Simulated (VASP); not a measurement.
# FeO (Fm-3m) in VASP: notebook

Runs on FeO. Level: r2SCAN. Tasks: single point.

All numbers are computed with VASP 6.6.1; they aren't measurements. Logs are shortened: lines on timing, memory, paths and dates and some standing lists are left out, and cuts for length are marked.

### 1 The cell of the first run

Symmetry: Fm-3m, No. 225, cubic system. Conventional cell: a = 4.311 Å, b = 4.311 Å, c = 4.311 Å, α = 90.00°, β = 90.00°, γ = 90.00°. Fe (site symmetry m-3m) has 6 O at 2.16 Å within 2.9 Å. Within 2.9 Å of O (site symmetry m-3m) lie 6 Fe at 2.16 Å.

### 2 Single point, r2SCAN, collinear spin, ferromagnetic start

The input, POSCAR:

```
FeO
1.0
    0.0000000000      2.1554000000      2.1554000000
    2.1554000000      0.0000000000      2.1554000000
    2.1554000000      2.1554000000      0.0000000000
Fe O
1 1
Direct
    0.0000000000      0.0000000000      0.0000000000
    0.5000000000      0.5000000000      0.5000000000
```

The input, INCAR.step1:

```
PREC = Accurate
ENCUT = 660
ISMEAR = -1
SIGMA = 0.05
LREAL = False
LASPH = True
NELM = 200
ISPIN = 2
MAGMOM = 4 0
LMAXMIX = 4
NBANDS = 18
GGA = PE
ALGO = Normal
EDIFF = 1E-5
LWAVE = True
LCHARG = False
GGA_COMPAT = False
```

The input, INCAR.step2:

```
PREC = Accurate
ENCUT = 660
EDIFF = 1E-6
ISMEAR = -1
SIGMA = 0.05
LREAL = False
LASPH = True
NELM = 200
ALGO = Normal
ISIF = 2
LWAVE = False
LCHARG = False
ISPIN = 2
MAGMOM = 4 0
LORBIT = 11
LMAXMIX = 4
METAGGA = R2SCAN
LMIXTAU = True
NBANDS = 18
ISTART = 1
GGA_COMPAT = False
```

The input, KPOINTS:

```
regular mesh
0
Gamma
  8 8 8
```

Potentials or basis: VASP PAW PBE potentials, release 64 (Fe, O).

Run with:

```console
cat potpaw_PBE.64/Fe/POTCAR potpaw_PBE.64/O/POTCAR > POTCAR
cp INCAR.step1 INCAR
mpirun -np 1 vasp_std > vasp.out
cp INCAR.step2 INCAR
mpirun -np 1 vasp_std > vasp.out
```

OUTCAR:

```text
PREC = Accurate
   ENCUT = 660
   EDIFF = 1E-6
   ISMEAR = -1
   LREAL = False
   LASPH = True
   NELM = 200
   ISIF = 2
   ISPIN = 2
   LORBIT = 11
   METAGGA = R2SCAN
   ISTART = 1

 ion  position               nearest neighbor table
   1  0.000  0.000  0.000-   2 2.16   2 2.16   2 2.16   2 2.16   2 2.16   2 2.16
   2  0.500  0.500  0.500-   1 2.16   1 2.16   1 2.16   1 2.16   1 2.16   1 2.16

  LATTYP: Found a face centered cubic cell.
 ALAT       =     4.3108000000

  Lattice vectors:

 A1 = (   0.0000000000,   2.1554000000,   2.1554000000)
 A2 = (   2.1554000000,   0.0000000000,   2.1554000000)
 A3 = (   2.1554000000,   2.1554000000,   0.0000000000)

Analysis of symmetry for initial positions (statically):
=====================================================================
 Subroutine PRICEL returns:
 Original cell was already a primitive cell.

 Routine SETGRP: Setting up the symmetry group for a
 face centered cubic supercell.

 Subroutine GETGRP returns: Found 48 space group operations
 (whereof 48 operations were pure point group operations)
 out of a pool of 48 trial point group operations.

The static configuration has the point symmetry O_h .

Analysis of symmetry for dynamics (positions and initial velocities):
=====================================================================
 Subroutine PRICEL returns:
 Original cell was already a primitive cell.

 Routine SETGRP: Setting up the symmetry group for a
 face centered cubic supercell.

 Subroutine GETGRP returns: Found 48 space group operations
 (whereof 48 operations were pure point group operations)
 out of a pool of 48 trial point group operations.

The dynamic configuration has the point symmetry O_h .

Analysis of structural, dynamic, and magnetic symmetry:
=====================================================================
 Subroutine PRICEL returns:
 Original cell was already a primitive cell.

 Routine SETGRP: Setting up the symmetry group for a
 face centered cubic supercell.

 Subroutine GETGRP returns: Found 48 space group operations
 (whereof 48 operations were pure point group operations)
 out of a pool of 48 trial point group operations.

The overall configuration has the point symmetry O_h .

 Subroutine INISYM returns: Found 48 space group operations
 (whereof 48 operations are pure point group operations),
 and found     1 'primitive' translations

[... 108 lines left out ...]
   EFERMI =   0.00;   METHOD = LEGACY
   ISMEAR =    -1;   SIGMA  =   0.05  broadening in eV -4-tet -1-fermi 0-gaus
   EFERMI_NEDOS =   21; number of points for ismear=-14 and -15
   IALGO  =     38    algorithm
   IMIX   =      4    mixing-type and parameters
     AMIX     =   0.40;   BMIX     =  1.00
     AMIX_MAG =   1.60;   BMIX_MAG =  1.00
  volume/ion in A,a.u.               =      10.01        67.57
  Fermi-wavevector in a.u.,A,eV,Ry     =   1.452935  2.745650 28.722187  2.111021
  Thomas-Fermi vector in A             =   2.570260
   LORBIT       =     11    0 simple, 1 ext, 2 COOP (PROOUT), +10 PAW based schemes
   METAGGA = R2SCAN    functional components
   LHFCALC =     F    Hartree Fock is set to
   AEXX    =    0.0000 exact exchange contribution
   IVDW    =     0    specifies the selected vdW correction
   LEPSILON=     F    determine dielectric tensor
   LRPA    =     F    only Hartree local field effects (RPA)
 spin polarized calculation
  energy-cutoff  :      660.00
  volume of cell :       20.03
 maximum number of plane-waves:       784
 NGX is ok and might be reduce to    28

 number of electron      14.0000000 magnetization       4.0027624

 Free energy of the ion-electron system (eV)
  ---------------------------------------------------
  ext. energy  EPLUGINS =         0.00000000
  ---------------------------------------------------
  free energy    TOTEN  =       -22.82112011 eV

  energy without entropy =      -22.80848801  energy(sigma->0) =      -22.81480406

 E-fermi :   6.5722     XC(G=0): -12.7747

 val. band max:        6.5602789602   @ k =  -0.3750   0.2500   0.0000
 cond. band min:       6.6312272059   @ k =  -0.2500   0.2500   0.0000
 fundamental gap:      0.0709482457
 Fermi energy:         6.5722167068

 spin component 1

 k-point     1 :       0.0000    0.0000    0.0000
  band No.  band energies     occupation
      1     -15.7621      1.00000
      2       1.6731      1.00000
      3       1.6731      1.00000
      4       1.6731      1.00000
      5       1.7528      1.00000
      6       1.7528      1.00000
[... 493 lines left out ...]
     17      33.5461      0.00000
     18      34.9266      0.00000

 [... further k-points ...]

 spin component 2

 k-point     1 :       0.0000    0.0000    0.0000
  band No.  band energies     occupation
      1     -15.2207      1.00000
      2       2.7118      1.00000
      3       2.7118      1.00000
      4       2.7118      1.00000
      5       5.8027      1.00000
      6       5.8029      1.00000
[... 493 lines left out ...]
     17      34.2066      0.00000
     18      36.0479      0.00000

 [... further k-points ...]
[... 5 lines left out ...]
  --------------------------------------------------------------------------------------
  -------------------------------------------------------------------------------------
  Total       -0.7828790     -0.7828790     -0.7828790      0.0000000      0.0000000      0.0000000
  in kB      -62.6313259    -62.6313259    -62.6313259      0.0000000      0.0000000      0.0000000
  external PRESSURE =     -62.6313259 kB  Pullay stress =       0.0000000 kB

 VOLUME and BASIS-vectors are now :
 -----------------------------------------------------------------------------
  energy-cutoff  :      660.00
  volume of cell :       20.03
      direct lattice vectors                 reciprocal lattice vectors
     0.000000000  2.155400000  2.155400000    -0.231975503  0.231975503  0.231975503
     2.155400000  0.000000000  2.155400000     0.231975503 -0.231975503  0.231975503
     2.155400000  2.155400000  0.000000000     0.231975503  0.231975503 -0.231975503

 POSITION                                       TOTAL-FORCE (eV/Angst)
 -----------------------------------------------------------------------------------
      0.00000      0.00000      0.00000         0.000000      0.000000      0.000000
      2.15540      2.15540      2.15540         0.000000      0.000000     -0.000000
 -----------------------------------------------------------------------------------
    total drift:                                0.000000      0.000000      0.000000

  FREE ENERGIE OF THE ION-ELECTRON SYSTEM (eV)
  ---------------------------------------------------
  free  energy   TOTEN  =       -22.8211201125 eV

  energy  without entropy=      -22.8084880109  energy(sigma->0) =      -22.81480406

 total charge

# of ion       s       p       d       tot
------------------------------------------
    1        0.279   0.360   6.064   6.704
    2        1.553   3.482   0.000   5.036
--------------------------------------------------
tot          1.833   3.843   6.064  11.739

 magnetization (x)

# of ion       s       p       d       tot
------------------------------------------
    1        0.029   0.017   3.639   3.685
    2        0.031   0.248   0.000   0.279
--------------------------------------------------
tot          0.059   0.266   3.639   3.964
```

OSZICAR.step1:

```text
N       E                     dE             d eps       ncg     rms          rms(c)
DAV:   1     0.857805825712E+02    0.85781E+02   -0.83109E+03  2216   0.114E+03
DAV:   2    -0.114888716141E+02   -0.97269E+02   -0.82710E+02  2180   0.233E+02
DAV:   3    -0.176860683065E+02   -0.61972E+01   -0.59774E+01  2376   0.615E+01
DAV:   4    -0.177384159491E+02   -0.52348E-01   -0.52311E-01  2500   0.530E+00
DAV:   5    -0.177387478183E+02   -0.33187E-03   -0.33185E-03  2492   0.443E-01    0.158E+01
DAV:   6    -0.156485583082E+02    0.20902E+01   -0.15794E+01  2748   0.558E+01    0.193E+01
DAV:   7    -0.149659871453E+02    0.68257E+00   -0.31256E+00  2714   0.339E+01    0.932E+00
DAV:   8    -0.149580376149E+02    0.79495E-02   -0.16625E-01  2494   0.421E+00    0.535E+00
DAV:   9    -0.149388646063E+02    0.19173E-01   -0.67174E-02  3238   0.413E+00    0.112E+00
DAV:  10    -0.149382965810E+02    0.56803E-03   -0.15593E-02  2726   0.260E+00    0.196E-01
DAV:  11    -0.149383659162E+02   -0.69335E-04   -0.27914E-03  2862   0.559E-01    0.693E-02
DAV:  12    -0.149383931998E+02   -0.27284E-04   -0.76551E-05  2320   0.755E-02    0.458E-02
DAV:  13    -0.149384088449E+02   -0.15645E-04   -0.32598E-05  2298   0.725E-02    0.161E-02
DAV:  14    -0.149384107642E+02   -0.19193E-05   -0.78679E-06  1278   0.246E-02
   1 F= -.14938411E+02 E0= -.14931607E+02  d E =-.136066E-01  mag=     3.9999
```

Wall time 2.6 min (1 thread of Intel Xeon (Emerald Rapids), shared host); peak memory 0.2 GiB.

Results:

```
Free energy                                           : -22.8211 eV
Pressure                                              : -6.3 GPa
Band gap on the k mesh                                : zero (filled and empty bands overlap)
Net moment                                            : 4.00 μB per cell
Site moments                                          : Fe +3.69; O +0.28 μB
Valence electrons inside the program's atomic spheres : Fe 6.70; O 5.04
```

Caveat: the cell stands under tension; the PAW data sets were made with another functional, which shifts forces and pressure a little; a cell with one magnetic atom can't hold antiferromagnetic order, which such compounds often take; semilocal functionals often make such compounds metallic where correlation or magnetic order opens a gap, which also shifts bond lengths.

### 3 Single point, r2SCAN, collinear spin, ferromagnetic start

POSCAR is that of step 2.

The input, INCAR.step1:

```
ALGO     = Normal         # electronic algorithm
EDIFF    = 1E-5           # SCF threshold, eV
ENCUT    = 660            # plane-wave cutoff, eV
GGA      = PE             # functional
GGA_COMPAT= F            
ISMEAR   = -1             # smearing method
ISPIN    = 2              # spin polarisation
LASPH    = T              # aspherical terms in the spheres
LCHARG   = F              # write CHGCAR
LMAXMIX  = 4              # l up to which the mixer works
LREAL    = F              # projectors in reciprocal space
LWAVE    = T              # write WAVECAR
MAGMOM   = 4 0            # initial moments
NBANDS   = 18             # bands
NELM     = 200            # most SCF steps
PREC     = Accurate       # precision mode
SIGMA    = 0.1            # smearing width, eV
```

The input, INCAR.step2:

```
ALGO     = Normal         # electronic algorithm
EDIFF    = 1E-6           # SCF threshold, eV
ENCUT    = 660            # plane-wave cutoff, eV
GGA_COMPAT= F            
ISIF     = 2              # what is computed and relaxed
ISMEAR   = -1             # smearing method
ISPIN    = 2              # spin polarisation
ISTART   = 1            
LASPH    = T              # aspherical terms in the spheres
LCHARG   = F              # write CHGCAR
LMAXMIX  = 4              # l up to which the mixer works
LMIXTAU  = T            
LORBIT   = 11             # projections on sites
LREAL    = F              # projectors in reciprocal space
LWAVE    = F              # write WAVECAR
MAGMOM   = 4 0            # initial moments
METAGGA  = R2SCAN         # meta-GGA
NBANDS   = 18             # bands
NELM     = 200            # most SCF steps
PREC     = Accurate       # precision mode
SIGMA    = 0.1            # smearing width, eV
```

The input, KPOINTS:

```
k-points
0
Gamma
  8 8 8
```

Potentials or basis: VASP PAW PBE potentials, release 64 (Fe, O).

Run with:

```console
cat potpaw_PBE.64/Fe/POTCAR potpaw_PBE.64/O/POTCAR > POTCAR
cp INCAR.step1 INCAR
mpirun -np 1 vasp_std > vasp.out
cp INCAR.step2 INCAR
mpirun -np 1 vasp_std > vasp.out
```

Wall time 3.4 min (1 thread of Intel Xeon 8481C, shared host); peak memory 0.2 GiB.

Results (log left out):

| Property | Result |
| --- | --- |
| Free energy | -22.8387 eV |
| Pressure | -6.1 GPa |
| Band gap on the k mesh | zero (filled and empty bands overlap) |
| Net moment | 4.00 μB per cell |
| Site moments | Fe +3.68; O +0.28 μB |
| Valence electrons inside the program's atomic spheres | Fe 6.70; O 5.04 |

Levels at points of the mesh, in eV from the Fermi level:
Spin up:
| k point | band 6 | band 7 | band 8 | band 9 | band 10 | band 11 | band 12 | band 13 |
| --- | --- | --- | --- | --- | --- | --- | --- | --- |
| (0.00, 0.00, 0.00) | -4.79 | -4.51 | -4.51 | -4.51 | -0.03 | 15.68 | 17.10 | 17.10 |
| (0.50, 0.00, 0.00) | -4.12 | -3.47 | -1.23 | -1.23 | 4.11 | 8.58 | 12.75 | 12.75 |
| (0.50, 0.50, 0.00) | -4.43 | -3.94 | -3.86 | -3.86 | 5.29 | 8.94 | 10.64 | 15.10 |
Spin down:
| k point | band 3 | band 4 | band 5 | band 6 | band 7 | band 8 |
| --- | --- | --- | --- | --- | --- | --- |
| (0.00, 0.00, 0.00) | -3.84 | -3.84 | -0.75 | -0.75 | -0.75 | 0.59 |
| (0.50, 0.00, 0.00) | -5.68 | -5.68 | 0.43 | 0.43 | 0.61 | 3.19 |
| (0.50, 0.50, 0.00) | -5.07 | -5.07 | -2.16 | 0.77 | 0.77 | 1.17 |

Caveat: the cell stands under tension; the PAW data sets were made with another functional, which shifts forces and pressure a little; a cell with one magnetic atom can't hold antiferromagnetic order, which such compounds often take; semilocal functionals often make such compounds metallic where correlation or magnetic order opens a gap, which also shifts bond lengths. With open d or f shells a metallic result of r2SCAN can be an artefact of self-interaction; +U or a hybrid may open a gap.

The gap in the log of VASP goes by the Fermi energy; the results here count the filled bands.